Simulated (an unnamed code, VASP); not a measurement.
## Zr: VASP beside the unnamed code

```
Zr
1.0
    -1.79190    1.81000    1.81000
     1.81000   -1.79190    1.81000
     1.81000    1.81000   -1.79190
Zr
1
Direct
  0.00000 0.00000 0.00000
```

Change from the starting cell: equal xy, yz and zx shear strains of +1 %, PAW files.

Alike in both runs: task electric field gradients; functional PBE; k mesh 14 × 14 × 14; occupations fermi-dirac, width 0.08 eV; no spin polarisation.

|  | VASP | unnamed code |
| --- | --- | --- |
| version | VASP 6.6.1 | unnamed code |
| potentials or method | VASP PAW PBE potentials, release 64 (Zr_sv) | PAW with the unnamed code's default frozen-core files, scalar-relativistic |
| plane-wave cutoff (eV) | 520 | 420 |
| valence electrons in the cell | 12 | 12 |

```tsv
	VASP	unnamed code	unnamed code less VASP
pressure (GPa)	-3.0	-3.0	-0.03
traceless stress, the component that is largest in VASP (GPa)	-0.31	-0.31	+0.001
size of Vzz on the site where it differs most (V/Å²)	10.8	10.2	-0.63
```

The functional is the same, so the differences come from potentials, cutoffs and numerics.

How long it took:

|  | VASP | unnamed code |
| --- | --- | --- |
| wall time | not given | 3.8 s |
| run on | 1 core | 1 thread |
| processor | Intel Xeon Platinum 8175M (Skylake/Cascade Lake) | AMD EPYC 7B13 (Zen 3) |
| launch command | `mpirun -np 1 vasp_std > vasp.out` | `dft run input.yaml --threads 1 --pin off --max-ram 3072MiB --backend cpu --events-out ev --progress --plain --runs-dir out` |

Each run was timed once on a shared host, so it is rough. A run may also have computed things that aren't shown. The unnamed code was a development build. These times show the scale of the cost.
